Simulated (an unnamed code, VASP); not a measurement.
## LiCa32 in VASP and in the unnamed code

```
Ca Li
1.0
    11.16000    0.00000    0.00000
     0.00000   11.16000    0.00000
     0.00000    0.00000   11.16000
Ca Li
32 1
Direct
  0.50012 0.99991 0.00115
  0.75218 0.25229 0.99787
  0.74878 0.99991 0.24979
  0.00000 0.00016 0.00572
  0.24789 0.25210 0.99805
  0.49979 0.50000 0.00572
  0.75233 0.74765 0.99772
  0.25139 0.99991 0.24980
  0.50011 0.24863 0.24979
  0.74428 0.50000 0.25038
  0.50011 0.99991 0.49855
  0.75185 0.25195 0.50202
  0.74428 0.00016 0.75000
  0.00013 0.49989 0.02358
  0.24774 0.74785 0.99791
  0.00000 0.24428 0.25039
  0.25572 0.50000 0.25039
  0.50012 0.75124 0.24979
  0.00000 0.00017 0.49428
  0.24820 0.25178 0.50185
  0.49978 0.50000 0.49429
  0.75198 0.74800 0.50216
  0.25572 0.00017 0.75000
  0.49978 0.24428 0.75000
  0.72684 0.49990 0.74977
  0.00000 0.75572 0.25038
  0.00010 0.49993 0.47826
  0.24808 0.74818 0.50197
  0.00010 0.22774 0.74982
  0.27214 0.49993 0.74981
  0.49979 0.75572 0.75000
  0.00013 0.77303 0.74977
  0.99897 0.50078 0.75186
```

Alike in both runs: functional PBE; k mesh 1 × 1 × 1; occupations fermi-dirac, width 0.05 eV; no spin polarisation.

The unnamed code relaxed the structure, and its values are those at the end. VASP's run is a single point on that final structure, the one shown.

|  | VASP | unnamed code |
| --- | --- | --- |
| version | VASP 6.6.1 | unnamed code |
| potentials or method | VASP PAW PBE potentials, release 64 (Ca_sv, Li_sv) | scalar-relativistic, plane waves, PAW |
| plane-wave cutoff (eV) | 520 | 420 |
| valence electrons in the cell | 323 | 323 |

```csv
,VASP,unnamed code,unnamed code less VASP
rms of the force components (eV/Å),0.007,0.007,0.0000
```

With one functional, cell and mesh, what is left measures potentials, basis and numerics.

Noted on VASP's run: the cutoff is under 1.25 times that of the potentials, so the pressure is a little rough.

How long it took:

|  | VASP | unnamed code |
| --- | --- | --- |
| wall time | not given | 5.8 s |
| run on | 1 core | 4 threads |
| processor | AMD EPYC 9R45 (Zen 5) | Intel Xeon 6975P-C (Granite Rapids) |
| launch command | `mpirun -np 1 vasp_gam > vasp.out` | `dft run input.yaml --threads 4 --pin off --max-ram 10240MiB --backend cpu --events-out ev --progress --plain --runs-dir out` |

Each time is that of a single run on a shared host, so it is rough. The unnamed code's time covers its whole relaxation, of 3 steps. The unnamed code was a development build.
